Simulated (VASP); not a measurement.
# MnS in VASP: notebook, part 2 of 2

VASP 6.6.1. The steps go on from the part before.

## Step 3: Single point, LDA, collinear spin, antiferromagnetic start

This run uses another cell than the first one, of 17.67 Å³/atom.

File INCAR:

```
  PREC = Accurate
  ENCUT = 500
  EDIFF = 1E-6
  ISMEAR = 0
  SIGMA = 0.1
  LREAL = F
  LASPH = T
  NELM = 200
  ALGO = Normal
  ISIF = 2
  LWAVE = F
  LCHARG = F
  ISPIN = 2
  MAGMOM = 5 -5 0 0
  LORBIT = 11
  LMAXMIX = 4
  NBANDS = 31
  GGA_COMPAT = F
```

File KPOINTS:

```
Automatic mesh
0
Gamma
  6 6 4
```

File POSCAR:

```
MnS
1.0
    0.0000000000      2.6045000000     -2.6045000000
    0.0000000000      2.6045000000      2.6045000000
    5.2090000000      0.0000000000      0.0000000000
Mn S
2 2
Direct
    0.0000000000      0.0000000000      0.0000000000
    0.5000000000      0.5000000000      0.5000000000
    0.0000000000      1.0000000000      0.5000000000
    0.5000000000      1.5000000000      1.0000000000
```

Potentials or basis: VASP PAW LDA potentials, release 64 (Mn_pv, S).

Command:

```sh
$ cat potpaw_LDA.64/Mn_pv/POTCAR potpaw_LDA.64/S/POTCAR > POTCAR
$ mpirun -np 1 vasp_std > vasp.out
```

OUTCAR:

```text
PREC = Accurate
   ENCUT = 500
   EDIFF = 1E-6
   ISMEAR = 0
   LREAL = F
   LASPH = T
   NELM = 200
   ISIF = 2
   ISPIN = 2
   LORBIT = 11

 ion  position               nearest neighbor table
   1  0.000  0.000  0.000-   3 2.60   4 2.60   3 2.60   4 2.60   4 2.60   4 2.60
   2  0.500  0.500  0.500-   3 2.60   4 2.60   4 2.60   3 2.60   3 2.60   3 2.60
   3  0.000  0.000  0.500-   1 2.60   2 2.60   1 2.60   2 2.60   2 2.60   2 2.60
   4  0.500  0.500  0.000-   1 2.60   2 2.60   2 2.60   1 2.60   1 2.60   1 2.60

  LATTYP: Found a simple tetragonal cell.
 ALAT       =     3.6833192232
 C/A-ratio  =     1.4142135624

  Lattice vectors:

 A1 = (   0.0000000000,   2.6045000000,  -2.6045000000)
 A2 = (   0.0000000000,   2.6045000000,   2.6045000000)
 A3 = (   5.2090000000,   0.0000000000,   0.0000000000)

[... 1862 lines left out ...]
     31      14.9373      0.00000

 [... further k-points ...]

------------------------ aborting loop because EDIFF is reached ----------------------------------------

  FORCE on cell =-STRESS in cart. coord.  units (eV):
  Direction    XX          YY          ZZ          XY          YZ          ZX
  --------------------------------------------------------------------------------------
  -------------------------------------------------------------------------------------
  Total       -5.6162722     -5.4821742     -5.4821742      0.0000000      0.0000000      0.0000000
  in kB     -127.3285103   -124.2883247   -124.2883247      0.0000000      0.0000000      0.0000000
  external PRESSURE =    -125.3017199 kB  Pullay stress =       0.0000000 kB

 VOLUME and BASIS-vectors are now :
 -----------------------------------------------------------------------------
  energy-cutoff  :      500.00
  volume of cell :       70.67
      direct lattice vectors                 reciprocal lattice vectors
     0.000000000  2.604500000 -2.604500000     0.000000000  0.191975427 -0.191975427
     0.000000000  2.604500000  2.604500000     0.000000000  0.191975427  0.191975427
     5.209000000  0.000000000  0.000000000     0.191975427  0.000000000  0.000000000

 POSITION                                       TOTAL-FORCE (eV/Angst)
 -----------------------------------------------------------------------------------
      0.00000      0.00000      0.00000         0.000000     -0.000000     -0.000000
      2.60450      2.60450      0.00000        -0.000000     -0.000000      0.000000
      2.60450      0.00000      0.00000         0.000000      0.000000      0.000000
      0.00000      2.60450      0.00000         0.000000      0.000000      0.000000
 -----------------------------------------------------------------------------------
    total drift:                                0.000000      0.000000      0.000000

  FREE ENERGIE OF THE ION-ELECTRON SYSTEM (eV)
  ---------------------------------------------------
  free  energy   TOTEN  =       -30.0103473044 eV

  energy  without entropy=      -30.0035193836  energy(sigma->0) =      -30.00693334

 total charge

# of ion       s       p       d       tot
------------------------------------------
    1        0.223   6.162   4.962  11.347
    2        0.223   6.162   4.962  11.347
    3        1.327   2.361   0.000   3.688
    4        1.327   2.361   0.000   3.688
--------------------------------------------------
tot          3.100  17.045   9.924  30.070

 magnetization (x)

# of ion       s       p       d       tot
------------------------------------------
    1        0.033   0.029   3.990   4.052
    2       -0.033  -0.029  -3.990  -4.052
    3       -0.007  -0.032   0.000  -0.039
    4        0.007   0.032   0.000   0.039
--------------------------------------------------
tot          0.000   0.000   0.000   0.000
```

Run time: 94 s. Hardware: 1 thread of Intel Xeon 8481C, shared host; peak memory 0.22 GiB.

What came out:

- Free energy: -30.0103 eV
- Pressure: -12.5 GPa
- Band gap on the k mesh: zero (filled and empty bands overlap)
- Net moment: 0.00 μB per cell
- Site moments: Mn +4.05, -4.05; S -0.04, +0.04 μB
- Valence electrons inside the program's atomic spheres: Mn 11.35; S 3.69

Stress tensor (GPa, compression positive):
```
-12.73   0.00   0.00
  0.00 -12.43   0.00
  0.00   0.00 -12.43
```

Levels at points of the mesh, in eV from the Fermi level:
Spin up:
```tsv
k point	band 16	band 17	band 18	band 19	band 20	band 21	band 22	band 23
(0.00, 0.00, 0.00)	-2.76	-1.87	-1.84	-1.84	-0.64	0.23	0.47	0.47
(0.50, 0.00, 0.00)	-2.64	-2.15	-1.97	0.31	0.51	0.64	0.91	0.93
(0.50, 0.50, 0.00)	-3.38	-2.77	-2.47	-2.29	0.00	0.00	0.60	0.62
(0.00, 0.00, 0.50)	-2.98	-1.84	-1.84	-1.54	-0.69	0.22	0.90	0.90
(0.50, 0.00, 0.50)	-2.34	-2.32	-0.09	0.23	0.87	1.08	1.27	2.76
(0.50, 0.50, 0.50)	-2.52	-2.46	-2.24	-1.99	0.53	0.53	0.76	1.05
```
Spin down:
```
           k point  band 15  band 16  band 17  band 18  band 19  band 20  band 21  band 22  band 23  band 24
(0.00, 0.00, 0.00)    -2.98    -2.76    -1.87    -1.84    -1.84    -0.64     0.23     0.47     0.47     0.59
(0.50, 0.00, 0.00)    -2.89    -2.64    -2.15    -1.97     0.31     0.51     0.64     0.91     0.93     2.74
(0.50, 0.50, 0.00)    -3.38    -3.38    -2.77    -2.47    -2.29     0.00     0.00     0.60     0.62     1.05
(0.00, 0.00, 0.50)    -2.99    -2.98    -1.84    -1.84    -1.54    -0.69     0.22     0.90     0.90     1.10
(0.50, 0.00, 0.50)    -2.51    -2.34    -2.32    -0.09     0.23     0.87     1.08     1.27     2.76     2.81
(0.50, 0.50, 0.50)    -2.52    -2.52    -2.46    -2.24    -1.99     0.53     0.53     0.76     1.05     1.12
```

Caveat: the cell stands under tension; the antiferromagnetic order is the one typed at the start, and another may lie lower; semilocal functionals often make such compounds metallic where correlation or magnetic order opens a gap, which also shifts bond lengths.
